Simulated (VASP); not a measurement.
# SrTiO3 (Pm-3m) in VASP: further runs

Runs on SrTiO3. Level: PBE+D3(BJ). Tasks: single point.

Everything below comes from runs of VASP 6.6.1. Logs are shortened: lines on timing, memory, paths and dates and some standing lists are left out, and cuts for length are marked.

**1. The cell of the first run**

The structure is cubic, space group Pm-3m (No. 221). The conventional cell has a = 4.020 Å, b = 4.020 Å, c = 4.020 Å, α = 90.00°, β = 90.00°, γ = 90.00°. Sr (site symmetry m-3m) has 12 O at 2.84 Å and 8 Ti at 3.48 Å within 3.7 Å. Ti (site symmetry m-3m) has 6 O at 2.01 Å within 2.7 Å. O (site symmetry 4/mmm) has 2 Ti at 2.01 Å within 2.7 Å.

**2. Single point, PBE+D3(BJ)**

File INCAR:

```
SYSTEM = SrTiO3
PREC     = Accurate       ! precision mode
ENCUT    = 600            ! plane-wave cutoff, eV
EDIFF    = 1E-6           ! SCF threshold, eV
ISMEAR   = 0              ! smearing method
SIGMA    = 0.05           ! smearing width, eV
LREAL    = .False.        ! projectors in reciprocal space
LASPH    = .True.         ! aspherical terms in the spheres
NELM     = 120            ! most SCF steps
ALGO     = Normal         ! electronic algorithm
ISIF     = 2              ! what is computed and relaxed
LWAVE    = .False.        ! write WAVECAR
LCHARG   = .False.        ! write CHGCAR
GGA      = PE             ! functional
IVDW     = 12             ! dispersion correction
NBANDS   = 28             ! bands
GGA_COMPAT= .False.
```

File KPOINTS:

```
regular mesh
0
Gamma
  4 4 4
  0 0 0
```

File POSCAR:

```
SrTiO3
1.0
    4.0200000000      0.0000000000      0.0000000000
    0.0000000000      4.0200000000      0.0000000000
    0.0000000000      0.0000000000      4.0200000000
Sr Ti O
1 1 3
Direct
    0.0000000000      0.0000000000      0.0000000000
    0.5000000000      0.5000000000      0.5000000000
    0.5000000000      0.5000000000      0.0000000000
    0.5000000000      0.0000000000      0.5000000000
    0.0000000000      0.5000000000      0.5000000000
```

Potentials or basis: VASP PAW PBE potentials, release 64 (Sr_sv, Ti_sv, O).

Started as:

```
> cat potpaw_PBE.64/Sr_sv/POTCAR potpaw_PBE.64/Ti_sv/POTCAR potpaw_PBE.64/O/POTCAR > POTCAR
> mpirun -np 1 vasp_std > vasp.out
```

OUTCAR:

```text
SYSTEM = SrTiO3
   PREC = Accurate
   ENCUT = 600
   EDIFF = 1E-6
   ISMEAR = 0
   LREAL = .False.
   LASPH = .True.
   NELM = 120
   ISIF = 2
   GGA = PE
   IVDW = 12
 IVDW          = 12

 ion  position               nearest neighbor table
   1  0.000  0.000  0.000-   3 2.84   4 2.84   5 2.84   4 2.84   5 2.84   3 2.84   5 2.84   5 2.84
                             3 2.84   4 2.84   4 2.84   3 2.84   2 3.48   2 3.48   2 3.48   2 3.48
   2  0.500  0.500  0.500-   3 2.01   4 2.01   5 2.01   3 2.01   4 2.01   5 2.01   1 3.48   1 3.48
                             1 3.48   1 3.48   1 3.48   1 3.48   1 3.48   1 3.48
   3  0.500  0.500  0.000-   2 2.01   2 2.01   1 2.84   1 2.84   1 2.84   1 2.84
   4  0.500  0.000  0.500-   2 2.01   2 2.01   1 2.84   1 2.84   1 2.84   1 2.84
   5  0.000  0.500  0.500-   2 2.01   2 2.01   1 2.84   1 2.84   1 2.84   1 2.84

  LATTYP: Found a simple cubic cell.
 ALAT       =     4.0200000000

  Lattice vectors:

 A1 = (   4.0200000000,   0.0000000000,   0.0000000000)
 A2 = (   0.0000000000,   4.0200000000,   0.0000000000)
 A3 = (   0.0000000000,   0.0000000000,   4.0200000000)

Analysis of symmetry for initial positions (statically):
=====================================================================
 Subroutine PRICEL returns:
 Original cell was already a primitive cell.

 Routine SETGRP: Setting up the symmetry group for a
 simple cubic supercell.

 Subroutine GETGRP returns: Found 48 space group operations
 (whereof 48 operations were pure point group operations)
 out of a pool of 48 trial point group operations.

The static configuration has the point symmetry O_h .

Analysis of symmetry for dynamics (positions and initial velocities):
=====================================================================
 Subroutine PRICEL returns:
 Original cell was already a primitive cell.

 Routine SETGRP: Setting up the symmetry group for a
 simple cubic supercell.

 Subroutine GETGRP returns: Found 48 space group operations
 (whereof 48 operations were pure point group operations)
 out of a pool of 48 trial point group operations.

The dynamic configuration has the point symmetry O_h .

 Subroutine INISYM returns: Found 48 space group operations
 (whereof 48 operations are pure point group operations),
 and found     1 'primitive' translations

----------------------------------------------------------------------------------------

                                     Primitive cell

  volume of cell :      64.9648

  direct lattice vectors                    reciprocal lattice vectors
     4.020000000  0.000000000  0.000000000     0.248756219  0.000000000  0.000000000
     0.000000000  4.020000000  0.000000000     0.000000000  0.248756219  0.000000000
     0.000000000  0.000000000  4.020000000     0.000000000  0.000000000  0.248756219

  length of vectors
     4.020000000  4.020000000  4.020000000     0.248756219  0.248756219  0.248756219

  position of ions in fractional coordinates (direct lattice)
     0.000000000  0.000000000  0.000000000
     0.500000000  0.500000000  0.500000000
     0.500000000  0.500000000  0.000000000
     0.500000000  0.000000000  0.500000000
     0.000000000  0.500000000  0.500000000

  ion indices of the primitive-cell ions
   primitive index   ion index
                 1           1
                 2           2
                 3           3
                 4           4
                 5           5

----------------------------------------------------------------------------------------

 KPOINTS: regular mesh

Automatic generation of k-mesh.
 Grid dimensions read from file:
 generate k-points for:    4    4    4

 Generating k-lattice:

  Cartesian coordinates                     Fractional coordinates (reciprocal lattice)
     0.062189055  0.000000000  0.000000000     0.250000000  0.000000000  0.000000000
     0.000000000  0.062189055  0.000000000     0.000000000  0.250000000  0.000000000
     0.000000000  0.000000000  0.062189055     0.000000000  0.000000000  0.250000000

  Length of vectors
     0.062189055  0.062189055  0.062189055

  Shift w.r.t. Gamma in fractional coordinates (k-lattice)
     0.000000000  0.000000000  0.000000000

 Subroutine IBZKPT returns following result:
 ===========================================

 Found     10 irreducible k-points:

 Following reciprocal coordinates:
            Coordinates               Weight
  0.000000  0.000000  0.000000      1.000000
  0.250000  0.000000  0.000000      6.000000
  0.500000  0.000000  0.000000      3.000000
  0.250000  0.250000  0.000000     12.000000
  0.500000  0.250000  0.000000     12.000000
  0.500000  0.500000  0.000000      3.000000
  0.250000  0.250000  0.250000      8.000000
  0.500000  0.250000  0.250000     12.000000
  0.500000  0.500000  0.250000      6.000000
  0.500000  0.500000  0.500000      1.000000
   k-points           NKPTS =     10   k-points in BZ     NKDIM =     10   number of bands    NBANDS=     28
   number of dos      NEDOS =    301   number of ions     NIONS =      5
   total plane-waves  NPLWV =  32768
   dimension x,y,z NGX =    32 NGY =   32 NGZ =   32
   dimension x,y,z NGXF=    64 NGYF=   64 NGZF=   64
   ions per type =               1   1   3
   NGX,Y,Z   is equivalent  to a cutoff of  13.23, 13.23, 13.23 a.u.
   NGXF,Y,Z  is equivalent  to a cutoff of  26.47, 26.47, 26.47 a.u.
 SYSTEM =  SrTiO3
   PREC   = accura    normal or accurate (medium, high low for compatibility)
   ISTART =      0    job   : 0-new  1-cont  2-samecut
   ICHARG =      2    charge: 1-file 2-atom 10-const
   ISPIN  =      1    spin polarized calculation?
   LNONCOLLINEAR =      F non collinear calculations
   LSORBIT =      F    spin-orbit coupling
   LASPH  =      T    aspherical Exc in radial PAW
   ENCUT  =  600.0 eV  44.10 Ry    6.64 a.u.   8.03  8.03  8.03*2*pi/ulx,y,z
   NELM   =    120;   NELMIN=  2; NELMDL= -5     # of ELM steps
   EDIFF  = 0.1E-05   stopping-criterion for ELM
   LREAL  =      F    real-space projection
[... 7 lines left out ...]
   TEBEG  =    0.0;   TEEND  =   0.0 temperature during run
   PSTRESS=    0.0 pullay stress
   NELECT =      40.0000    total number of electrons
   NUPDOWN=      -1.0000    fix difference up-down
   EMIN   =  10.00;   EMAX   =-10.00  energy-range for DOS
   EFERMI =   0.00;   METHOD = LEGACY
   ISMEAR =     0;   SIGMA  =   0.05  broadening in eV -4-tet -1-fermi 0-gaus
   EFERMI_NEDOS =   21; number of points for ismear=-14 and -15
   IALGO  =     38    algorithm
   IMIX   =      4    mixing-type and parameters
     AMIX     =   0.40;   BMIX     =  1.00
     AMIX_MAG =   1.60;   BMIX_MAG =  1.00
  volume/ion in A,a.u.               =      12.99        87.68
  Fermi-wavevector in a.u.,A,eV,Ry     =   1.392736  2.631889 26.391402  1.939713
  Thomas-Fermi vector in A             =   2.516450
   LORBIT       =      0    0 simple, 1 ext, 2 COOP (PROOUT), +10 PAW based schemes
   GGA     = PE    functional components
   LHFCALC =     F    Hartree Fock is set to
   AEXX    =    0.0000 exact exchange contribution
   IVDW    =    12    specifies the selected vdW correction
   LEPSILON=     F    determine dielectric tensor
   LRPA    =     F    only Hartree local field effects (RPA)
 non-spin polarized calculation
 Gauss-broadening in eV      SIGMA  =   0.05
  energy-cutoff  :      600.00
  volume of cell :       64.96
 maximum number of plane-waves:      2178
   NGX = 17   NGY = 17   NGZ = 17

 number of electron      40.0000006 magnetization

 Free energy of the ion-electron system (eV)
  ---------------------------------------------------
  ext. energy  EPLUGINS =         0.00000000
  ---------------------------------------------------
  free energy    TOTEN  =       -39.98862071 eV

  energy without entropy =      -39.98862071  energy(sigma->0) =      -39.98862071

 E-fermi :   3.7675     XC(G=0): -10.8179

 val. band max:        3.4826873218   @ k =   0.5000   0.5000   0.5000
 cond. band min:       5.1538910878   @ k =   0.0000   0.0000   0.0000
 fundamental gap:      1.6712037660
 Fermi energy:         3.7675488134

 k-point     1 :       0.0000    0.0000    0.0000
  band No.  band energies     occupation
      1     -53.3571      2.00000
      2     -29.5906      2.00000
      3     -29.5523      2.00000
      4     -29.5523      2.00000
      5     -29.5523      2.00000
      6     -13.6332      2.00000
[... 20 lines left out ...]
     27       8.7900      0.00000
     28       8.9574      0.00000

 k-point     2 :       0.2500    0.0000    0.0000
  band No.  band energies     occupation
      1     -53.3567      2.00000
      2     -29.6341      2.00000
      3     -29.5514      2.00000
      4     -29.5514      2.00000
      5     -29.5245      2.00000
      6     -13.6905      2.00000
[... 20 lines left out ...]
     27       9.6202      0.00000
     28      10.3253      0.00000

 k-point     3 :       0.5000    0.0000    0.0000
  band No.  band energies     occupation
      1     -53.3562      2.00000
      2     -29.6649      2.00000
      3     -29.5505      2.00000
      4     -29.5505      2.00000
      5     -29.5091      2.00000
      6     -13.8149      2.00000
[... 20 lines left out ...]
     27      10.4680      0.00000
     28      11.2096      0.00000

 k-point     4 :       0.2500    0.2500    0.0000
  band No.  band energies     occupation
      1     -53.3562      2.00000
      2     -29.6302      2.00000
      3     -29.5747      2.00000
      4     -29.5505      2.00000
      5     -29.5207      2.00000
      6     -13.5698      2.00000
[... 20 lines left out ...]
     27      10.4564      0.00000
     28      10.7888      0.00000

 k-point     5 :       0.5000    0.2500    0.0000
  band No.  band energies     occupation
      1     -53.3558      2.00000
      2     -29.6400      2.00000
      3     -29.5738      2.00000
      4     -29.5497      2.00000
      5     -29.5273      2.00000
      6     -13.5454      2.00000
[... 20 lines left out ...]
     27      11.3864      0.00000
     28      11.4546      0.00000

 k-point     6 :       0.5000    0.5000    0.0000
  band No.  band energies     occupation
      1     -53.3553      2.00000
      2     -29.5970      2.00000
      3     -29.5970      2.00000
      4     -29.5635      2.00000
      5     -29.5488      2.00000
      6     -13.0353      2.00000
[... 20 lines left out ...]
     27      11.3270      0.00000
     28      12.4863      0.00000

 k-point     7 :       0.2500    0.2500    0.2500
  band No.  band energies     occupation
      1     -53.3558      2.00000
      2     -29.6194      2.00000
      3     -29.5737      2.00000
      4     -29.5737      2.00000
      5     -29.5244      2.00000
      6     -13.4006      2.00000
[... 20 lines left out ...]
     27      10.6788      0.00000
     28      10.6819      0.00000

 k-point     8 :       0.5000    0.2500    0.2500
  band No.  band energies     occupation
      1     -53.3553      2.00000
      2     -29.6222      2.00000
      3     -29.5730      2.00000
      4     -29.5727      2.00000
      5     -29.5381      2.00000
      6     -13.2845      2.00000
[... 20 lines left out ...]
     27      11.2721      0.00000
     28      11.3460      0.00000

 k-point     9 :       0.5000    0.5000    0.2500
  band No.  band energies     occupation
      1     -53.3549      2.00000
      2     -29.5959      2.00000
      3     -29.5959      2.00000
      4     -29.5719      2.00000
      5     -29.5575      2.00000
      6     -12.7801      2.00000
[... 20 lines left out ...]
     27      11.0826      0.00000
     28      11.0826      0.00000

 k-point    10 :       0.5000    0.5000    0.5000
  band No.  band energies     occupation
      1     -53.3544      2.00000
      2     -29.5948      2.00000
      3     -29.5948      2.00000
      4     -29.5948      2.00000
      5     -29.5515      2.00000
      6     -12.5056      2.00000
[... 20 lines left out ...]
     27      10.8873      0.00000
     28      10.8873      0.00000

------------------------ aborting loop because EDIFF is reached ----------------------------------------

 Edisp (eV)   -1.21500

 E8    (eV) :    -0.5325

  FORCE on cell =-STRESS in cart. coord.  units (eV):
  Direction    XX          YY          ZZ          XY          YZ          ZX
  --------------------------------------------------------------------------------------
  -------------------------------------------------------------------------------------
  Total      -4.86115    -4.86115    -4.86115     0.00000    -0.00000     0.00000
  in kB    -119.88693  -119.88693  -119.88693     0.00000    -0.00000     0.00000
  external pressure =     -119.89 kB  Pullay stress =        0.00 kB

 VOLUME and BASIS-vectors are now :
 -----------------------------------------------------------------------------
  energy-cutoff  :      600.00
  volume of cell :       64.96
      direct lattice vectors                 reciprocal lattice vectors
     4.020000000  0.000000000  0.000000000     0.248756219  0.000000000  0.000000000
     0.000000000  4.020000000  0.000000000     0.000000000  0.248756219  0.000000000
     0.000000000  0.000000000  4.020000000     0.000000000  0.000000000  0.248756219

 POSITION                                       TOTAL-FORCE (eV/Angst)
 -----------------------------------------------------------------------------------
      0.00000      0.00000      0.00000         0.000000      0.000000      0.000000
      2.01000      2.01000      2.01000         0.000000      0.000000      0.000000
      2.01000      2.01000      0.00000         0.000000      0.000000      0.000000
      2.01000      0.00000      2.01000         0.000000      0.000000      0.000000
      0.00000      2.01000      2.01000         0.000000      0.000000      0.000000
 -----------------------------------------------------------------------------------
    total drift:                                0.000000     -0.000000     -0.000000

  FREE ENERGIE OF THE ION-ELECTRON SYSTEM (eV)
  ---------------------------------------------------
  free  energy   TOTEN  =       -41.2036226561 eV

  energy  without entropy=      -41.2036226561  energy(sigma->0) =      -41.20362266
```

Run time: 26 s. Hardware: 1 thread of Intel Xeon (Emerald Rapids), shared host; peak memory 0.2 GiB.

What came out:

| Item | Value |
| --- | --- |
| Free energy | -41.2036 eV |
| Pressure | -12.0 GPa |
| Band gap on the k mesh | 1.67 eV (least direct gap 2.07 eV) |
| Dispersion energy per atom | -0.243 eV |

Levels at points of the mesh, in eV from the valence-band top:
```tsv
k point	band 17	band 18	band 19	band 20	band 21	band 22	band 23	band 24
(0.00, 0.00, 0.00)	-1.03	-0.39	-0.39	-0.39	1.67	1.67	1.67	3.69
(0.50, 0.00, 0.00)	-2.15	-1.73	-0.73	-0.73	1.80	3.33	3.33	3.70
(0.50, 0.50, 0.00)	-1.76	-1.48	-1.48	-0.08	3.33	3.33	3.75	4.54
(0.50, 0.50, 0.50)	-3.49	0.00	0.00	0.00	3.91	3.91	3.91	6.60
```

Caveat: the cell stands under tension.

**3. Single point, PBE+D3(BJ)**

This run uses another cell than the first one, of 11.66 Å³/atom.

File INCAR:

```
  PREC = Accurate
  ENCUT = 600
  EDIFF = 1E-6
  ISMEAR = 0
  SIGMA = 0.05
  LREAL = F
  LASPH = T
  NELM = 120
  ALGO = Normal
  ISIF = 2
  LWAVE = F
  LCHARG = F
  GGA = PE
  IVDW = 12
  NBANDS = 28
  GGA_COMPAT = F
```

File KPOINTS:

```
Automatic mesh
0
Gamma
  4 4 4
```

POSCAR, as its differences from that of step 2:

```diff
@@ -2,5 +2,5 @@
 1.0
-    4.0200000000      0.0000000000      0.0000000000
-    0.0000000000      4.0200000000      0.0000000000
-    0.0000000000      0.0000000000      4.0200000000
+    3.8772062050      0.0000000000      0.0000000000
+    0.0000000000      3.8772062050      0.0000000000
+    0.0000000000      0.0000000000      3.8772062050
 Sr Ti O
```

Potentials or basis: VASP PAW PBE potentials, release 64 (Sr_sv, Ti_sv, O).

Started as:

```
> cat potpaw_PBE.64/Sr_sv/POTCAR potpaw_PBE.64/Ti_sv/POTCAR potpaw_PBE.64/O/POTCAR > POTCAR
> mpirun -np 1 vasp_std > vasp.out
```

Run time: 28 s. Hardware: 1 thread of Intel Xeon 8481C, shared host; peak memory 0.19 GiB.

The run converged. Its results:

```
Free energy                : -41.3643 eV
Pressure                   : 5.3 GPa
Band gap on the k mesh     : 1.88 eV (least direct gap 2.22 eV)
Dispersion energy per atom : -0.271 eV
```

Levels at points of the mesh, in eV from the valence-band top:
```tsv
k point	band 18	band 19	band 20	band 21	band 22	band 23
(0.00, 0.00, 0.00)	-0.34	-0.34	-0.34	1.88	1.88	1.88
(0.50, 0.00, 0.00)	-2.05	-0.73	-0.73	2.06	3.87	3.87
(0.50, 0.50, 0.00)	-1.59	-1.59	-0.10	3.88	3.88	4.34
(0.50, 0.50, 0.50)	0.00	0.00	0.00	4.58	4.58	4.58
```

Caveat: the cell stands under pressure. A k mesh can miss the band edges.

**4. Single point, PBE+D3(BJ) (11.96 Å³/atom)**

This run uses another cell than the first one, of 11.96 Å³/atom.

File INCAR:

```
SYSTEM = SrTiO3
  PREC = Accurate
  ENCUT = 600
  EDIFF = 1E-6
  ISMEAR = 0
  SIGMA = 0.02
  LREAL = .False.
  LASPH = .True.
  NELM = 120
  ALGO = Normal
  ISIF = 2
  LWAVE = .False.
  LCHARG = .False.
  GGA = PE
  IVDW = 12
  NBANDS = 28
  GGA_COMPAT = .False.
```

File KPOINTS:

```
Automatic mesh
0
Gamma
  8 8 8
  0 0 0
```

POSCAR, as its differences from that of step 3:

```diff
@@ -2,5 +2,5 @@
 1.0
-    3.8772062050      0.0000000000      0.0000000000
-    0.0000000000      3.8772062050      0.0000000000
-    0.0000000000      0.0000000000      3.8772062050
+    3.9102000000      0.0000000000      0.0000000000
+    0.0000000000      3.9102000000      0.0000000000
+    0.0000000000      0.0000000000      3.9102000000
 Sr Ti O
```

Started as:

```
> cat potpaw_PBE.64/Sr_sv/POTCAR potpaw_PBE.64/Ti_sv/POTCAR potpaw_PBE.64/O/POTCAR > POTCAR
> mpirun -np 1 vasp_std > vasp.out
```

It took 67 s on 1 thread of Intel Xeon 8481C, shared host; peak memory 0.23 GiB.

It converged, with:

```
Free energy                : -41.4125 eV
Pressure                   : 0.4 GPa
Band gap on the k mesh     : 1.85 eV (least direct gap 2.21 eV)
Dispersion energy per atom : -0.264 eV
```

Levels at points of the mesh, in eV from the valence-band top:
| k point | band 16 | band 17 | band 18 | band 19 | band 20 | band 21 | band 22 | band 23 | band 24 | band 25 |
| --- | --- | --- | --- | --- | --- | --- | --- | --- | --- | --- |
| (0.00, 0.00, 0.00) | -1.16 | -1.16 | -0.36 | -0.36 | -0.36 | 1.85 | 1.85 | 1.85 | 4.28 | 4.28 |
| (0.50, 0.00, 0.00) | -2.34 | -2.34 | -1.97 | -0.73 | -0.73 | 2.02 | 3.76 | 3.76 | 4.29 | 6.48 |
| (0.50, 0.50, 0.00) | -2.84 | -1.73 | -1.56 | -1.56 | -0.09 | 3.77 | 3.77 | 4.22 | 5.25 | 7.87 |
| (0.50, 0.50, 0.50) | -3.73 | -3.73 | 0.00 | 0.00 | 0.00 | 4.44 | 4.44 | 4.44 | 6.93 | 6.93 |

A k mesh can miss the band edges.

**5. Overview**

```csv
cell,k mesh,smearing,gap on the mesh (eV),pressure (GPa)
"a = 4.020 Å, 5 atoms",4 × 4 × 4,gaussian 0.05 eV,1.67,-12.0
"a = 3.877 Å, 5 atoms",4 × 4 × 4,gaussian 0.05 eV,1.88,5.3
"a = 3.910 Å, 5 atoms",8 × 8 × 8,gaussian 0.02 eV,1.85,0.4
```

Alike in all rows: task single point; level PBE+D3(BJ); potentials or basis VASP PAW PBE potentials, release 64 (Sr_sv, Ti_sv, O); no spin polarisation; cutoff (eV) 600.

Caveats: the cell stands under tension (at least some runs); the cell stands under pressure (at least some runs).

Absolute energies hang on the potentials; compare differences alone.
